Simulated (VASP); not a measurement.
# GaN (P6_3mc) in VASP: G0W0 quasiparticle levels with PBE

Aim: the G0W0 quasiparticle levels of GaN with PBE.

All numbers are computed with VASP 6.6.1; they aren't measurements. Logs are shortened: lines on timing, memory, paths and dates and some standing lists are left out, and cuts for length are marked.

## (1) The cell of the first run

Symmetry: P6_3mc, No. 186, hexagonal system. Conventional cell: a = 3.183 Å, b = 3.183 Å, c = 5.184 Å, α = 90.00°, β = 90.00°, γ = 120.00°. Ga (site symmetry 3m) has 4 N at 1.95 Å within 2.6 Å. N (site symmetry 3m) has 4 Ga at 1.95 Å within 2.6 Å.

## (2) G0W0 quasiparticle levels, PBE

File POSCAR:

```
GaN
1.0
    3.1831494054      0.0000000000      0.0000000000
   -1.5915747027      2.7566882491      0.0000000000
    0.0000000000      0.0000000000      5.1836254809
Ga N
2 2
Direct
    0.3333333333      0.6666666667     -0.0008868069
    0.6666666667      0.3333333333      0.4991131931
    0.3333333333      0.6666666667      0.3758868069
    0.6666666667      0.3333333333      0.8758868069
```

File INCAR.step1:

```
SYSTEM = GaN
ALGO = Normal
EDIFF = 1E-8
ENCUT = 500
GGA = PE
ISMEAR = 0
LASPH = .TRUE.
LCHARG = .FALSE.
LREAL = .FALSE.
LWAVE = .TRUE.
NELM = 100
PREC = Accurate
SIGMA = 0.01
```

File INCAR.step2:

```
SYSTEM = GaN
ALGO = Exact
EDIFF = 1E-8
ENCUT = 500
GGA = PE
ISMEAR = 0
ISTART = 1
LASPH = .TRUE.
LCHARG = .FALSE.
LOPTICS = .TRUE.
LREAL = .FALSE.
LWAVE = .TRUE.
NBANDS = 189
NELM = 1
PREC = Accurate
SIGMA = 0.01
```

File INCAR.step3:

```
SYSTEM = GaN
ALGO = EVGW0
EDIFF = 1E-8
ENCUT = 500
ENCUTGW = 140.0
GGA = PE
ISMEAR = 0
ISTART = 1
LASPH = .TRUE.
LCHARG = .FALSE.
LREAL = .FALSE.
LWAVE = .FALSE.
NBANDS = 189
NBANDSGW = 26
NELMGW = 1
NOMEGA = 96
OMEGAMAX = 20
PREC = Accurate
PRECFOCK = Fast
SIGMA = 0.01
```

File KPOINTS:

```
k-points
0
G
  6 6 4
  0 0 0
```

Potentials or basis: VASP PAW PBE potentials, release 64 (Ga_d_GW, N_GW).

Run with:

```
$ cat potpaw_PBE.64/Ga_d_GW/POTCAR potpaw_PBE.64/N_GW/POTCAR > POTCAR
$ cp INCAR.step1 INCAR
$ mpirun -np 1 vasp_std > vasp.out
$ cp INCAR.step2 INCAR
$ mpirun -np 1 vasp_std > vasp.out
$ cp INCAR.step3 INCAR
$ mpirun -np 1 vasp_std > vasp.out
```

OUTCAR:

```text
SYSTEM = GaN
   EDIFF = 1E-8
   ENCUT = 500
   ENCUTGW = 140.0
   GGA = PE
   ISMEAR = 0
   ISTART = 1
   LASPH = .TRUE.
   LREAL = .FALSE.
   NELMGW = 1
   PREC = Accurate
   PRECFOCK = Fast

 ion  position               nearest neighbor table
   1  0.333  0.667  0.999-   4 1.95   4 1.95   4 1.95   3 1.95
   2  0.667  0.333  0.499-   3 1.95   3 1.95   3 1.95   4 1.95
   3  0.333  0.667  0.376-   2 1.95   2 1.95   2 1.95   1 1.95
   4  0.667  0.333  0.876-   1 1.95   1 1.95   1 1.95   2 1.95

  LATTYP: Found a hexagonal cell.
 ALAT       =     3.1831494054
 C/A-ratio  =     1.6284581151

  Lattice vectors:

 A1 = (   3.1831494054,   0.0000000000,   0.0000000000)
 A2 = (  -1.5915747027,   2.7566882491,   0.0000000000)
 A3 = (   0.0000000000,   0.0000000000,   5.1836254809)

Analysis of symmetry for initial positions (statically):
=====================================================================
 Subroutine PRICEL returns:
 Original cell was already a primitive cell.

 Routine SETGRP: Setting up the symmetry group for a
 hexagonal supercell.

 Subroutine GETGRP returns: Found 12 space group operations
 (whereof  6 operations were pure point group operations)
 out of a pool of 24 trial point group operations.

The static configuration has the point symmetry C_3v.
 The point group associated with its full space group is C_6v.

Analysis of symmetry for dynamics (positions and initial velocities):
=====================================================================
 Subroutine PRICEL returns:
 Original cell was already a primitive cell.

 Routine SETGRP: Setting up the symmetry group for a
 hexagonal supercell.

 Subroutine GETGRP returns: Found 12 space group operations
 (whereof  6 operations were pure point group operations)
 out of a pool of 24 trial point group operations.

The dynamic configuration has the point symmetry C_3v.
 The point group associated with its full space group is C_6v.

 Subroutine INISYM returns: Found 12 space group operations
 (whereof  6 operations are pure point group operations),
 and found     1 'primitive' translations

----------------------------------------------------------------------------------------

                                     Primitive cell

  volume of cell :      45.4861

  direct lattice vectors                    reciprocal lattice vectors
     3.183149405  0.000000000  0.000000000     0.314154277  0.181377056  0.000000000
    -1.591574703  2.756688249  0.000000000     0.000000000  0.362754113  0.000000000
     0.000000000  0.000000000  5.183625481     0.000000000  0.000000000  0.192915172

  length of vectors
     3.183149405  3.183149405  5.183625481     0.362754113  0.362754113  0.192915172

  position of ions in fractional coordinates (direct lattice)
     0.333333333  0.666666667  0.999113193
     0.666666667  0.333333333  0.499113193
     0.333333333  0.666666667  0.375886807
     0.666666667  0.333333333  0.875886807

  ion indices of the primitive-cell ions
   primitive index   ion index
                 1           1
                 2           2
                 3           3
                 4           4

----------------------------------------------------------------------------------------

 KPOINTS: k-points

Automatic generation of k-mesh.
 Grid dimensions read from file:
 generate k-points for:    6    6    4

 Generating k-lattice:

  Cartesian coordinates                     Fractional coordinates (reciprocal lattice)
     0.052359046  0.030229509  0.000000000     0.166666667  0.000000000  0.000000000
     0.000000000  0.060459019  0.000000000     0.000000000  0.166666667  0.000000000
     0.000000000  0.000000000  0.048228793     0.000000000  0.000000000  0.250000000

  Length of vectors
     0.060459019  0.060459019  0.048228793

  Shift w.r.t. Gamma in fractional coordinates (k-lattice)
     0.000000000  0.000000000  0.000000000

 Subroutine IBZKPT returns following result:
 ===========================================

 Found     21 irreducible k-points:

 Following reciprocal coordinates:
            Coordinates               Weight
  0.000000  0.000000  0.000000      1.000000
  0.166667 -0.000000  0.000000      6.000000
  0.333333  0.000000  0.000000      6.000000
  0.500000 -0.000000  0.000000      3.000000
  0.166667  0.166667  0.000000      6.000000
  0.333333  0.166667  0.000000     12.000000
[... 13 lines left out ...]
  0.333333  0.166667  0.500000     12.000000
  0.333333  0.333333  0.500000      2.000000
   k-points           NKPTS =     21   k-points in BZ     NKDIM =    144   number of bands    NBANDS=    189
   number of dos      NEDOS =    301   number of ions     NIONS =      4
   total plane-waves  NPLWV =  23040
   dimension x,y,z NGX =    24 NGY =   24 NGZ =   40
   dimension x,y,z NGXF=    48 NGYF=   48 NGZF=   80
   ions per type =               2   2
   NGX,Y,Z   is equivalent  to a cutoff of  12.53, 12.53, 12.83 a.u.
   NGXF,Y,Z  is equivalent  to a cutoff of  25.07, 25.07, 25.66 a.u.
 SYSTEM =  GaN
   PREC   = accura    normal or accurate (medium, high low for compatibility)
   ISTART =      1    job   : 0-new  1-cont  2-samecut
   ICHARG =      0    charge: 1-file 2-atom 10-const
   ISPIN  =      1    spin polarized calculation?
   LNONCOLLINEAR =      F non collinear calculations
   LSORBIT =      F    spin-orbit coupling
   LASPH  =      T    aspherical Exc in radial PAW
   ENCUT  =  500.0 eV  36.75 Ry    6.06 a.u.   5.80  5.80  9.45*2*pi/ulx,y,z
   NELM   =     60;   NELMIN=  2; NELMDL=  0     # of ELM steps
   EDIFF  = 0.1E-07   stopping-criterion for ELM
   LREAL  =      F    real-space projection
   EDIFFG = 0.1E-06   stopping-criterion for IOM
   NSW    =      0    number of steps for IOM
   IBRION =     -1    ionic relax: 0-MD 1-quasi-New 2-CG
   NFREE  =      0    steps in history (QN), initial steepest desc. (CG)
   ISIF   =      0    stress and relaxation
   ISYM   =      3    0-nonsym 1-usesym 2-fastsym
   POTIM  = 0.5000    time-step for ionic-motion
   TEBEG  =    0.0;   TEEND  =   0.0 temperature during run
   PSTRESS=    0.0 pullay stress
   NELECT =      36.0000    total number of electrons
   NUPDOWN=      -1.0000    fix difference up-down
   EMIN   =  10.00;   EMAX   =-10.00  energy-range for DOS
   EFERMI =   0.00;   METHOD = LEGACY
   ISMEAR =     0;   SIGMA  =   0.01  broadening in eV -4-tet -1-fermi 0-gaus
   EFERMI_NEDOS =   21; number of points for ismear=-14 and -15
   IALGO  =     38    algorithm
   IMIX   =      4    mixing-type and parameters
     AMIX     =   0.40;   BMIX     =  1.00
     AMIX_MAG =   1.60;   BMIX_MAG =  1.00
  volume/ion in A,a.u.               =      11.37        76.74
  Fermi-wavevector in a.u.,A,eV,Ry     =   1.514315  2.861640 31.200200  2.293150
  Thomas-Fermi vector in A             =   2.623989
   LORBIT       =      0    0 simple, 1 ext, 2 COOP (PROOUT), +10 PAW based schemes
   GGA     = PE    functional components
   LHFCALC =     T    Hartree Fock is set to
   PRECFOCK=fast      Normal, Fast or Accurate (Low or Medium for compatibility)
   ENCUT4O =  -1.0   cutoff for four orbital integrals eV
   NKREDX  =     1    reduce k-point grid by
   NKREDY  =     1    reduce k-point grid by
   NKREDZ  =     1    reduce k-point grid by
   AEXX    =    1.0000 exact exchange contribution
   HFSCREEN=    0.0000 screening length (either q_TF or 0.3 A-1)
   HFSCREENC=   0.0000 screening length for correlation (either q_TF or 0.3 A-1)
   ENCUTFOCK=  -1.0 apply spherical cutoff to Coloumb kernel
   IVDW    =     0    specifies the selected vdW correction
   LEPSILON=     F    determine dielectric tensor
   LRPA    =     F    only Hartree local field effects (RPA)
   LRPAFORCE           =     F    calculate RPA forces
   ENCUTGW             = 140.0    cutoff for response function in eV
   ENCUTGWSOFT         = 112.0    soft cutoff for Coulomb kernel in GW response function in eV
   ENCUTLF             =  -1.0    cutoff for local field effects
   NELMGW              =     1    number of iterations in solving QP/BSE equation
   NELMHF              =     1    number of iterations in the inner HF iteration
   NKREDLFX            =     1    NKREDLFY  =   1   NKREDLFZ  =   1
 non-spin polarized calculation
 Gauss-broadening in eV      SIGMA  =   0.01
  energy-cutoff  :      500.00
  volume of cell :       45.49
 maximum number of plane-waves:      1182
 NGX is ok and might be reduce to    24
   NGX = 11   NGY = 11   NGZ = 19
 maximum number of plane-waves:       183
 NGX is ok and might be reduce to    14

 QP shifts <psi_nk| G(iteration)W_0 |psi_nk>: iteration 1
 for sc-GW calculations column KS-energies equals QP-energies in previous step
 and V_xc(KS)=  KS-energies - (<T + V_ion + V_H > + <T+V_H+V_ion>^1  + <V_x>^1)

 k-point   1 :       0.0000    0.0000    0.0000
  band No.  KS-energies  QP-energies   sigma(KS)   V_xc(KS)     V^pw_x(r,r')   Z            occupation Imag(sigma)

      1     -10.8313     -11.8748     -16.4553     -14.8671     -24.6123       0.6570       2.0000       0.9523
      2      -9.9202     -11.6831     -20.6511     -18.1129     -29.3275       0.6946       2.0000       0.6206
      3      -8.3092     -11.2999     -25.5890     -21.4983     -34.8233       0.7311       2.0000       0.1565
      4      -8.2938     -11.2738     -25.5910     -21.5120     -34.8238       0.7306       2.0000       0.1563
      5      -8.2938     -11.2738     -25.5910     -21.5120     -34.8238       0.7306       2.0000       0.1563
      6      -8.2321     -11.2371     -25.6775     -21.5750     -34.9038       0.7325       2.0000       0.1497
[... 18 lines left out ...]
     25      16.9111      17.7055     -11.1316     -12.1525      -5.6173       0.7781       0.0000      -0.1322
     26      16.9111      17.7055     -11.1316     -12.1525      -5.6173       0.7781       0.0000      -0.1322

 k-point   2 :       0.1667   -0.0000    0.0000
  band No.  KS-energies  QP-energies   sigma(KS)   V_xc(KS)     V^pw_x(r,r')   Z            occupation Imag(sigma)

      1     -10.5768     -11.7001     -17.0123     -15.3318     -25.1967       0.6684       2.0000       0.9232
      2      -9.8589     -11.6874     -21.0031     -18.3824     -29.7342       0.6977       2.0000       0.5941
      3      -8.2789     -11.2701     -25.6001     -21.5106     -34.8314       0.7314       2.0000       0.1569
      4      -8.2591     -11.2477     -25.6413     -21.5546     -34.8791       0.7313       2.0000       0.1554
      5      -8.2141     -11.1835     -25.4502     -21.3979     -34.6302       0.7328       2.0000       0.1640
      6      -8.1834     -11.1379     -25.3795     -21.3490     -34.5447       0.7330       2.0000       0.1713
[... 18 lines left out ...]
     25      16.5846      17.3216     -10.9623     -11.9101      -5.4718       0.7775       0.0000      -0.1316
     26      17.4275      18.2341     -11.5117     -12.5618      -5.7730       0.7681       0.0000      -0.1685

 k-point   3 :       0.3333    0.0000    0.0000
  band No.  KS-energies  QP-energies   sigma(KS)   V_xc(KS)     V^pw_x(r,r')   Z            occupation Imag(sigma)

      1     -10.1108     -11.5686     -19.0451     -16.9250     -27.4763       0.6876       2.0000       0.7676
      2      -9.7769     -11.7222     -21.5935     -18.8246     -30.4177       0.7026       2.0000       0.5477
      3      -8.2415     -11.2419     -25.6028     -21.5089     -34.8083       0.7329       2.0000       0.1517
      4      -8.2222     -11.2308     -25.6823     -21.5791     -34.9056       0.7332       2.0000       0.1487
      5      -8.1402     -11.1716     -25.6778     -21.5534     -34.8639       0.7350       2.0000       0.1391
      6      -8.0811     -11.1243     -25.9216     -21.7822     -35.1906       0.7352       2.0000       0.1455
[... 504 lines left out ...]
      1      -9.7855     -11.6350     -21.1713     -18.5285     -29.9172       0.6998       2.0000       0.5874
      2      -9.7855     -11.6350     -21.1713     -18.5285     -29.9172       0.6998       2.0000       0.5874
      3      -8.2106     -11.2240     -25.5765     -21.4711     -34.7573       0.7340       2.0000       0.1458
      4      -8.2106     -11.2240     -25.5765     -21.4711     -34.7573       0.7340       2.0000       0.1458
      5      -8.1421     -11.1758     -25.7974     -21.6697     -35.0387       0.7350       2.0000       0.1462
      6      -8.1421     -11.1758     -25.7974     -21.6697     -35.0387       0.7350       2.0000       0.1462
[... 18 lines left out ...]
     25      17.6325      18.3122     -11.0403     -11.9211      -5.3175       0.7717       0.0000      -0.1895
     26      17.6325      18.3122     -11.0403     -11.9211      -5.3175       0.7717       0.0000      -0.1895

 k-point  21 :       0.3333    0.3333    0.5000
  band No.  KS-energies  QP-energies   sigma(KS)   V_xc(KS)     V^pw_x(r,r')   Z            occupation Imag(sigma)

      1      -9.7488     -11.6598     -21.4743     -18.7527     -30.2679       0.7022       2.0000       0.5609
      2      -9.7488     -11.6598     -21.4743     -18.7527     -30.2679       0.7022       2.0000       0.5609
      3      -8.1739     -11.1953     -25.6654     -21.5512     -34.8706       0.7344       2.0000       0.1454
      4      -8.1739     -11.1953     -25.6654     -21.5512     -34.8706       0.7344       2.0000       0.1454
      5      -8.1580     -11.1865     -25.7317     -21.6087     -34.9503       0.7345       2.0000       0.1455
      6      -8.1580     -11.1865     -25.7317     -21.6087     -34.9503       0.7345       2.0000       0.1455
[... 18 lines left out ...]
     25      19.1816      19.6352     -10.0384     -10.6158      -4.5464       0.7856       0.0000      -0.2057
     26      19.1816      19.6352     -10.0384     -10.6158      -4.5464       0.7856       0.0000      -0.2057
```

Run time: 53 min. Hardware: 1 thread of Intel Xeon 8259CL, shared host; peak memory 1 GiB.

What came out:

```yaml
Quasiparticle_gap: 3.12 eV
Least_direct_quasiparticle_gap: 3.12 eV
Band_gap_of_the_starting_levels_on_the_mesh: 1.94 eV
Least_direct_gap_of_the_starting_levels_on_the_mesh: 1.94 eV
```

Caveat: the k points lie up to 0.38 Å⁻¹ apart; bands, screening cutoff and mesh are small and nothing is extrapolated, so the quasiparticle values aren't converged.
